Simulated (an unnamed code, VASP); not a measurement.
**SnH2: VASP beside the unnamed code**

```xyz
6
Lattice="5.0907 0.0000 0.0000 -2.5453 4.4087 0.0000 0.0000 0.0000 5.4341" Properties=species:S:1:pos:R:3 pbc="T T T"
Sn    0.0000    2.9391    0.0000
Sn    2.5453    1.4696    0.0000
H     0.0000    2.9391    3.1220
H     0.0000    2.9391    2.3121
H     2.5453    1.4696    2.3121
H     2.5453    1.4696    3.1220
```

Alike in both runs: functional PBE; k mesh 3 × 3 × 2; occupations gaussian, width 0.15 eV; no spin polarisation.

The unnamed code relaxed the structure, and its values are those at the end. VASP's run is a single point on that final structure, the one shown.

```csv
,VASP,unnamed code
version,VASP 6.6.1,unnamed code
potentials or method,"VASP PAW PBE potentials, release 64 (Sn_d, H), cutoff 500 eV","scalar-relativistic, plane waves, PAW"
valence electrons in the cell,32,32
```

The unnamed code gave:

| Quantity | Value |
| --- | --- |
| gap on the k mesh at the Fermi level (eV) | none |
| pressure (GPa) | 0.3 |
| rms of the force components (eV/Å) | 0.015 |

Estimate VASP's values.

gap on the k mesh at the Fermi level (eV): none; pressure (GPa): 0.2; rms of the force components (eV/Å): 0.018.

A gap of «none» marks a metal or a gap that the smearing closes. The functional is the same, so the differences come from potentials, cutoffs and numerics.

The k mesh is coarse, so the values compare programs but aren't converged.

Run times:

- unnamed code: 11 s of wall time on 1 thread of an Arm Neoverse V1, started by `dft run input.yaml --threads 1 --pin off --max-ram 2560MiB --backend cpu --events-out ev --progress --plain --runs-dir out`.

Each run was timed once on a shared host, so it is rough. The unnamed code's time covers its whole relaxation, of 9 steps. The unnamed code was a development build.
